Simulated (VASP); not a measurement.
Write the native input for VASP 6.6.1 that does the following.

```yaml
Task: single point
Functional: LDA
Potentials_or_basis: VASP PAW LDA potentials, release 64 (B, N)
Cutoff: 520 eV
k_mesh: 12 × 12 × 1
Occupations: gaussian, width 0.02 eV
Spin: no spin polarisation
Dipole_correction: yes
Further_INCAR_settings: ALGO = Normal; EDIFF = 1e-06; NBANDS = 11; NELMDL = -8
```

The structure of BN lies in POSCAR:

```
BN
1.0
    2.3010000000      0.0000000000      0.0000000000
   -1.1505000000      1.9927244541      0.0000000000
    0.0000000000      0.0000000000     28.0000000000
B N
1 1
Direct
    0.3333333333      0.6666666667      0.5076607143
    0.6666666667      0.3333333333      0.4923392857
```

The input as run:

INCAR

```
SYSTEM = BN
PREC     = Accurate       ! precision mode
ENCUT    = 520            ! plane-wave cutoff, eV
EDIFF    = 1E-6           ! SCF threshold, eV
ISMEAR   = 0              ! smearing method
SIGMA    = 0.02           ! smearing width, eV
LREAL    = .False.        ! projectors in reciprocal space
LASPH    = .True.         ! aspherical terms in the spheres
NELM     = 120            ! most SCF steps
ALGO     = Normal         ! electronic algorithm
ISIF     = 2              ! what is computed and relaxed
LWAVE    = .False.        ! write WAVECAR
LCHARG   = .False.        ! write CHGCAR
LDIPOL   = .True.       
IDIPOL   = 3            
DIPOL    = 0.5 0.5 0.500
NBANDS   = 11             ! bands
GGA_COMPAT= .False.      
NELMDL   = -8
```

KPOINTS

```
Automatic mesh
0
Gamma
  12 12 1
  0 0 0
```

Potentials or basis: VASP PAW LDA potentials, release 64 (B, N).

Command:

```sh
$ cat potpaw_LDA.64/B/POTCAR potpaw_LDA.64/N/POTCAR > POTCAR
$ mpirun -np 1 vasp_std > vasp.out
```

It gave:

```yaml
Largest_force: 5.898 eV/Å
Band_gap_on_the_k_mesh: 1.63 eV, direct
```

Wall time 33 s on 1 thread of Intel(R) Xeon(R) Platinum 8375C CPU @ 2.90GHz (Ice Lake) (shared host), peak memory 0.2 GiB.
